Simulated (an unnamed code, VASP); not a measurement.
C in VASP and in the unnamed code

INCAR

```
PREC = Accurate
ENCUT = 520
EDIFF = 1E-6
ISMEAR = 0
SIGMA = 0.05
LREAL = False
LASPH = True
NELM = 60
ALGO = Normal
ISIF = 2
LWAVE = False
LCHARG = False
GGA = PE
NBANDS = 26
```

Contents of KPOINTS:

```
regular mesh
0
Gamma
  12 12 4
```

The input POSCAR:

```
C
1.0
    2.5180642186      0.0000000000      0.0000000000
   -1.2590321093      2.1807075817      0.0000000000
    0.0000000000      0.0000000000      8.3046919353
C
8
Direct
   -0.0329596543     -0.0106387487      0.0929732494
    0.0329596543      0.0106387487      0.5929732494
    0.0329596543      0.0106387487      0.4070267506
   -0.0329596543     -0.0106387487      0.9070267506
    0.3063436676      0.6579549166      0.1555299995
    0.6936563324      0.3420450834      0.6555299995
    0.3603229991      0.6753784168      0.3444700005
    0.6396770009      0.3246215832      0.8444700005
```

Input for the unnamed code:

```yaml
crystal:
  lattice:
    - [2.5180642186, 0.0, 0.0]
    - [-1.2590321093, 2.1807075817, 0.0]
    - [0.0, 0.0, 8.3046919353]
  atoms:
    - { symbol: C, position: [-0.0329596543, -0.0106387487, 0.0929732494] }
    - { symbol: C, position: [0.0329596543, 0.0106387487, 0.5929732494] }
    - { symbol: C, position: [0.0329596543, 0.0106387487, 0.4070267506] }
    - { symbol: C, position: [-0.0329596543, -0.0106387487, 0.9070267506] }
    - { symbol: C, position: [0.3063436676, 0.6579549166, 0.1555299995] }
    - { symbol: C, position: [0.6936563324, 0.3420450834, 0.6555299995] }
    - { symbol: C, position: [0.3603229991, 0.6753784168, 0.3444700005] }
    - { symbol: C, position: [0.6396770009, 0.3246215832, 0.8444700005] }
basis:
  ecutwfc: 520.0
kpoints:
  mp_grid: { grid: [12, 12, 4] }
hamiltonian:
  xc: pbe
  pseudopotentials: { kind: paw, paw: { folder: soft_1 } }
scf:
  occupations: { method: gaussian, width: 0.05 }
output:
  forces: true
  stress: true
  eigenvalues: true
```

Change from the starting cell: mode 4 frozen in at -0.070 Å and mode 5 at -0.023 Å (largest displacements).

Alike in both runs: task single point; functional PBE; k mesh 12 × 12 × 4; occupations gaussian, width 0.05 eV; no spin polarisation.

|  | VASP | unnamed code |
| --- | --- | --- |
| version | VASP 6.6.1 | unnamed code |
| potentials or method | VASP PAW PBE potentials, release 64 (C) | scalar-relativistic, plane waves, PAW |
| plane-wave cutoff (eV) | 520 | 520 |
| valence electrons in the cell | 32 | 32 |

The unnamed code gave:

```
gap on the k mesh at the Fermi level (eV)                     : 4.53
least direct gap on the mesh (eV)                             : 5.31
pressure (GPa)                                                : 0.1
traceless stress, the component that is largest in VASP (GPa) : -0.38
rms of the force components (eV/Å)                            : 0.260
```

What did VASP give for the same quantities?

gap on the k mesh at the Fermi level (eV): 4.52; least direct gap on the mesh (eV): 5.31; pressure (GPa): 0.7; traceless stress, the component that is largest in VASP (GPa): -0.36; rms of the force components (eV/Å): 0.260.

Atom by atom the forces differ by 0.004 eV/Å (rms over components).

How long it took:

- unnamed code: 30 s of wall time on 2 threads of an Arm Neoverse N1, started by `dft run input.yaml --threads 2 --pin off --max-ram 4096MiB --backend cpu --events-out ev --progress --plain --runs-dir out`.

Each time is that of a single run on a host shared with other jobs, which can slow it. A run may also have computed things that aren't shown. The unnamed code was a development build.
